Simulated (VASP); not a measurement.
# TaH (P6/mmm) in VASP: single point with PBE

Aim: the single point of TaH with PBE.

Everything below comes from runs of VASP 6.6.1. Logs are shortened: lines on timing, memory, paths and dates and some standing lists are left out, and cuts for length are marked.

### Step 1. The cell of the first run

The structure is hexagonal, space group P6/mmm (No. 191). The conventional cell has a = 4.577 Å, b = 4.577 Å, c = 7.751 Å, α = 90.00°, β = 90.00°, γ = 120.00°. Ta (site symmetry 3m) has 1 H at 2.08 Å and 4 Ta at 2.64 to 2.69 Å within 2.8 Å. H (site symmetry 3m) has 1 H at 0.90 Å within 1.2 Å.

The cell was generated, and may not be a known phase.

### Step 2. Single point, PBE

File INCAR:

```
SYSTEM = TaH
ALGO     = Normal         ! electronic algorithm
EDIFF    = 1E-6           ! SCF threshold, eV
ENCUT    = 500            ! plane-wave cutoff, eV
GGA      = PE             ! functional
GGA_COMPAT= .False.      
ISIF     = 2              ! what is computed and relaxed
ISMEAR   = 0              ! smearing method
LASPH    = .True.         ! aspherical terms in the spheres
LCHARG   = .False.        ! write CHGCAR
LREAL    = .False.        ! projectors in reciprocal space
LWAVE    = .False.        ! write WAVECAR
NBANDS   = 34             ! bands
NELM     = 120            ! most SCF steps
PREC     = Accurate       ! precision mode
SIGMA    = 0.2            ! smearing width, eV
```

File KPOINTS:

```
k-points
0
Gamma
  5 5 2
  0 0 0
```

File POSCAR:

```
TaH
1.0
    4.5772659744     -0.0000000034      0.0000000000
   -2.2886329842      3.9640286154      0.0000000000
    0.0000000000      0.0000000000      7.7511133800
Ta H
4 4
Direct
    0.3333333333      0.6666666667      0.3261774689
    0.3333333333      0.6666666667      0.6738225311
    0.6666666667      0.3333333333      0.6738225311
    0.6666666667      0.3333333333      0.3261774689
    0.3333333333      0.6666666667      0.9420153193
    0.3333333333      0.6666666667      0.0579846807
    0.6666666667      0.3333333333      0.0579846807
    0.6666666667      0.3333333333      0.9420153193
```

Potentials or basis: VASP PAW PBE potentials, release 64 (Ta_pv, H).

On the command line:

```
> cat potpaw_PBE.64/Ta_pv/POTCAR potpaw_PBE.64/H/POTCAR > POTCAR
> mpirun -np 1 vasp_std > vasp.out
```

OUTCAR:

```text
SYSTEM = TaH
   EDIFF = 1E-6
   ENCUT = 500
   GGA = PE
   ISIF = 2
   ISMEAR = 0
   LASPH = .True.
   LREAL = .False.
   NELM = 120
   PREC = Accurate

 ion  position               nearest neighbor table
   1  0.333  0.667  0.326-   6 2.08   4 2.64   4 2.64   4 2.64   2 2.69
   2  0.333  0.667  0.674-   5 2.08   3 2.64   3 2.64   3 2.64   1 2.69
   3  0.667  0.333  0.674-   8 2.08   2 2.64   2 2.64   2 2.64   4 2.69
   4  0.667  0.333  0.326-   7 2.08   1 2.64   1 2.64   1 2.64   3 2.69
   5  0.333  0.667  0.942-   2 2.08
   6  0.333  0.667  0.058-   1 2.08
   7  0.667  0.333  0.058-   4 2.08
   8  0.667  0.333  0.942-   3 2.08

  LATTYP: Found a hexagonal cell.
 ALAT       =     4.5772659744
 C/A-ratio  =     1.6933937034

  Lattice vectors:

 A1 = (   4.5772659744,  -0.0000000034,   0.0000000000)
 A2 = (  -2.2886329842,   3.9640286154,   0.0000000000)
 A3 = (   0.0000000000,   0.0000000000,   7.7511133800)

Analysis of symmetry for initial positions (statically):
=====================================================================
 Subroutine PRICEL returns:
 Original cell was already a primitive cell.

 Routine SETGRP: Setting up the symmetry group for a
 hexagonal supercell.

 Subroutine GETGRP returns: Found 24 space group operations
 (whereof 24 operations were pure point group operations)
 out of a pool of 24 trial point group operations.

The static configuration has the point symmetry D_6h.

Analysis of symmetry for dynamics (positions and initial velocities):
=====================================================================
 Subroutine PRICEL returns:
 Original cell was already a primitive cell.

 Routine SETGRP: Setting up the symmetry group for a
 hexagonal supercell.

 Subroutine GETGRP returns: Found 24 space group operations
 (whereof 24 operations were pure point group operations)
 out of a pool of 24 trial point group operations.

The dynamic configuration has the point symmetry D_6h.

 Subroutine INISYM returns: Found 24 space group operations
 (whereof 24 operations are pure point group operations),
 and found     1 'primitive' translations

----------------------------------------------------------------------------------------

                                     Primitive cell

  volume of cell :     140.6394

  direct lattice vectors                    reciprocal lattice vectors
     4.577265974 -0.000000003  0.000000000     0.218471027  0.126134306  0.000000000
    -2.288632984  3.964028615  0.000000000     0.000000000  0.252268613  0.000000000
     0.000000000  0.000000000  7.751113380     0.000000000  0.000000000  0.129013724

  length of vectors
     4.577265974  4.577265974  7.751113380     0.252268613  0.252268613  0.129013724

  position of ions in fractional coordinates (direct lattice)
     0.333333333  0.666666667  0.326177469
     0.333333333  0.666666667  0.673822531
     0.666666667  0.333333333  0.673822531
     0.666666667  0.333333333  0.326177469
     0.333333333  0.666666667  0.942015319
     0.333333333  0.666666667  0.057984681
     0.666666667  0.333333333  0.057984681
     0.666666667  0.333333333  0.942015319

  ion indices of the primitive-cell ions
   primitive index   ion index
                 1           1
                 2           2
                 3           3
                 4           4
                 5           5
                 6           6
                 7           7
                 8           8

----------------------------------------------------------------------------------------

 KPOINTS: k-points

Automatic generation of k-mesh.
 Grid dimensions read from file:
 generate k-points for:    5    5    2

 Generating k-lattice:

  Cartesian coordinates                     Fractional coordinates (reciprocal lattice)
     0.043694205  0.025226861  0.000000000     0.200000000  0.000000000  0.000000000
     0.000000000  0.050453723  0.000000000     0.000000000  0.200000000  0.000000000
     0.000000000  0.000000000  0.064506862     0.000000000  0.000000000  0.500000000

  Length of vectors
     0.050453723  0.050453723  0.064506862

  Shift w.r.t. Gamma in fractional coordinates (k-lattice)
     0.000000000  0.000000000  0.000000000

 Subroutine IBZKPT returns following result:
 ===========================================

 Found     10 irreducible k-points:

 Following reciprocal coordinates:
            Coordinates               Weight
  0.000000  0.000000  0.000000      1.000000
  0.200000 -0.000000  0.000000      6.000000
  0.400000 -0.000000  0.000000      6.000000
  0.200000  0.200000  0.000000      6.000000
  0.400000  0.200000  0.000000      6.000000
  0.000000  0.000000  0.500000      1.000000
  0.200000 -0.000000  0.500000      6.000000
  0.400000 -0.000000  0.500000      6.000000
  0.200000  0.200000  0.500000      6.000000
  0.400000  0.200000  0.500000      6.000000
   k-points           NKPTS =     10   k-points in BZ     NKDIM =     10   number of bands    NBANDS=     34
   number of dos      NEDOS =    301   number of ions     NIONS =      8
   total plane-waves  NPLWV =  77760
   dimension x,y,z NGX =    36 NGY =   36 NGZ =   60
   dimension x,y,z NGXF=    72 NGYF=   72 NGZF=  120
   ions per type =               4   4
   NGX,Y,Z   is equivalent  to a cutoff of  13.08, 13.08, 12.87 a.u.
   NGXF,Y,Z  is equivalent  to a cutoff of  26.15, 26.15, 25.74 a.u.
 SYSTEM =  TaH
   PREC   = accura    normal or accurate (medium, high low for compatibility)
   ISTART =      0    job   : 0-new  1-cont  2-samecut
   ICHARG =      2    charge: 1-file 2-atom 10-const
   ISPIN  =      1    spin polarized calculation?
   LNONCOLLINEAR =      F non collinear calculations
   LSORBIT =      F    spin-orbit coupling
   LASPH  =      T    aspherical Exc in radial PAW
   ENCUT  =  500.0 eV  36.75 Ry    6.06 a.u.   8.35  8.35 14.13*2*pi/ulx,y,z
   NELM   =    120;   NELMIN=  2; NELMDL= -5     # of ELM steps
   EDIFF  = 0.1E-05   stopping-criterion for ELM
   LREAL  =      F    real-space projection
   EDIFFG = 0.1E-04   stopping-criterion for IOM
   NSW    =      0    number of steps for IOM
   IBRION =     -1    ionic relax: 0-MD 1-quasi-New 2-CG
   NFREE  =      0    steps in history (QN), initial steepest desc. (CG)
   ISIF   =      2    stress and relaxation
   ISYM   =      2    0-nonsym 1-usesym 2-fastsym
   POTIM  = 0.5000    time-step for ionic-motion
   TEBEG  =    0.0;   TEEND  =   0.0 temperature during run
   PSTRESS=    0.0 pullay stress
   NELECT =      48.0000    total number of electrons
   NUPDOWN=      -1.0000    fix difference up-down
   EMIN   =  10.00;   EMAX   =-10.00  energy-range for DOS
   EFERMI =   0.00;   METHOD = LEGACY
   ISMEAR =     0;   SIGMA  =   0.20  broadening in eV -4-tet -1-fermi 0-gaus
   EFERMI_NEDOS =   21; number of points for ismear=-14 and -15
   IALGO  =     38    algorithm
   IMIX   =      4    mixing-type and parameters
     AMIX     =   0.40;   BMIX     =  1.00
     AMIX_MAG =   1.60;   BMIX_MAG =  1.00
  volume/ion in A,a.u.               =      17.58       118.64
  Fermi-wavevector in a.u.,A,eV,Ry     =   1.144071  2.161980 17.808639  1.308898
  Thomas-Fermi vector in A             =   2.280764
   LORBIT       =      0    0 simple, 1 ext, 2 COOP (PROOUT), +10 PAW based schemes
   GGA     = PE    functional components
   LHFCALC =     F    Hartree Fock is set to
   AEXX    =    0.0000 exact exchange contribution
   IVDW    =     0    specifies the selected vdW correction
   LEPSILON=     F    determine dielectric tensor
   LRPA    =     F    only Hartree local field effects (RPA)
 non-spin polarized calculation
 Gauss-broadening in eV      SIGMA  =   0.20
  energy-cutoff  :      500.00
  volume of cell :      140.64
 maximum number of plane-waves:      3616
 NGX is ok and might be reduce to    36

 number of electron      48.0000013 magnetization

 Free energy of the ion-electron system (eV)
  ---------------------------------------------------
  ext. energy  EPLUGINS =         0.00000000
  ---------------------------------------------------
  free energy    TOTEN  =       -49.77435651 eV

  energy without entropy =      -49.61520468  energy(sigma->0) =      -49.69478059

 E-fermi :   1.5070     XC(G=0):  -9.2886

 val. band max:        1.4668056742   @ k =   0.2000   0.2000   0.5000
 cond. band min:       1.5210009285   @ k =   0.4000  -0.0000   0.0000
 fundamental gap:      0.0541952543
 Fermi energy:         1.5069753458

 k-point     1 :       0.0000    0.0000    0.0000
  band No.  band energies     occupation
      1     -32.9657      2.00000
      2     -32.8767      2.00000
      3     -32.8767      2.00000
      4     -32.7902      2.00000
      5     -32.7902      2.00000
      6     -32.6644      2.00000
[... 26 lines left out ...]
     33       3.4918      0.00000
     34       3.7529      0.00000

 k-point     2 :       0.2000   -0.0000    0.0000
  band No.  band energies     occupation
      1     -32.9409      2.00000
      2     -32.9076      2.00000
      3     -32.8200      2.00000
      4     -32.8086      2.00000
      5     -32.7228      2.00000
      6     -32.6898      2.00000
[... 26 lines left out ...]
     33       4.1907      0.00000
     34       4.3360      0.00000

 k-point     3 :       0.4000   -0.0000    0.0000
  band No.  band energies     occupation
      1     -32.9537      2.00000
      2     -32.8828      2.00000
      3     -32.8647      2.00000
      4     -32.7500      2.00000
      5     -32.6637      2.00000
      6     -32.5805      2.00000
[... 26 lines left out ...]
     33       4.5533      0.00000
     34       5.6408      0.00000
[... 186 lines left out ...]
 k-point     9 :       0.2000    0.2000    0.5000
  band No.  band energies     occupation
      1     -32.9592      2.00000
      2     -32.8959      2.00000
      3     -32.8700      2.00000
      4     -32.7344      2.00000
      5     -32.6695      2.00000
      6     -32.5872      2.00000
[... 26 lines left out ...]
     33       5.1200      0.00000
     34       5.3529      0.00000

 k-point    10 :       0.4000    0.2000    0.5000
  band No.  band energies     occupation
      1     -32.9924      2.00000
      2     -32.9020      2.00000
      3     -32.8461      2.00000
      4     -32.7843      2.00000
      5     -32.5170      2.00000
      6     -32.4370      2.00000
[... 26 lines left out ...]
     33       5.0247      0.00000
     34       5.8063      0.00000

------------------------ aborting loop because EDIFF is reached ----------------------------------------

  FORCE on cell =-STRESS in cart. coord.  units (eV):
  Direction    XX          YY          ZZ          XY          YZ          ZX
  --------------------------------------------------------------------------------------
  -------------------------------------------------------------------------------------
  Total        0.4357114      0.4357114      0.0415982      0.0000000      0.0000000      0.0000000
  in kB        4.9636656      4.9636656      0.4738911      0.0000000      0.0000000      0.0000000
  external PRESSURE =       3.4670741 kB  Pullay stress =       0.0000000 kB

 VOLUME and BASIS-vectors are now :
 -----------------------------------------------------------------------------
  energy-cutoff  :      500.00
  volume of cell :      140.64
      direct lattice vectors                 reciprocal lattice vectors
     4.577265974 -0.000000003  0.000000000     0.218471027  0.126134306  0.000000000
    -2.288632984  3.964028615  0.000000000     0.000000000  0.252268613  0.000000000
     0.000000000  0.000000000  7.751113380     0.000000000  0.000000000  0.129013724

 POSITION                                       TOTAL-FORCE (eV/Angst)
 -----------------------------------------------------------------------------------
      0.00000      2.64269      2.52824         0.000000      0.000000      0.008305
      0.00000      2.64269      5.22287         0.000000      0.000000     -0.008305
      2.28863      1.32134      5.22287        -0.000000     -0.000000     -0.008305
      2.28863      1.32134      2.52824         0.000000     -0.000000      0.008305
      0.00000      2.64269      7.30167        -0.000000      0.000000      0.038789
      0.00000      2.64269      0.44945         0.000000      0.000000     -0.038789
      2.28863      1.32134      0.44945        -0.000000      0.000000     -0.038789
      2.28863      1.32134      7.30167        -0.000000     -0.000000      0.038789
 -----------------------------------------------------------------------------------
    total drift:                                0.000000      0.000000     -0.000000

  FREE ENERGIE OF THE ION-ELECTRON SYSTEM (eV)
  ---------------------------------------------------
  free  energy   TOTEN  =       -49.7743565115 eV

  energy  without entropy=      -49.6152046783  energy(sigma->0) =      -49.69478059
```

Run time: 2 min. Hardware: 1 thread of Intel Xeon 8481C, shared host; peak memory 0.26 GiB.

Results:

```yaml
Free_energy: -49.7744 eV
Pressure: 0.3 GPa
Largest_force: 0.039 eV/Å
Band_gap_on_the_k_mesh: zero (bands 24 and 25 overlap by 1.04 eV)
```

Forces in eV/Å, atoms in the order of the input:
```
Ta   0.000  0.000  0.008
Ta   0.000  0.000 -0.008
Ta   0.000  0.000 -0.008
Ta   0.000  0.000  0.008
H    0.000  0.000  0.039
H    0.000  0.000 -0.039
H    0.000  0.000 -0.039
H    0.000  0.000  0.039
```

Levels at points of the mesh, in eV from the Fermi level:
```tsv
k point	band 19	band 20	band 21	band 22	band 23	band 24	band 25	band 26	band 27	band 28
(0.00, 0.00, 0.00)	-1.14	-0.63	0.05	0.05	0.72	0.72	0.73	0.73	1.01	1.01
(0.00, 0.00, 0.50)	-1.55	-0.61	0.06	0.06	0.51	0.51	0.65	0.80	0.80	0.95
```

Caveat: the k points lie up to 0.41 Å⁻¹ apart, too coarse for converged energies and pressures of a metal; spin-orbit coupling is left out, which moves the levels of the heavy elements.

The gap in the log of VASP goes by the Fermi energy; the results here count the filled bands.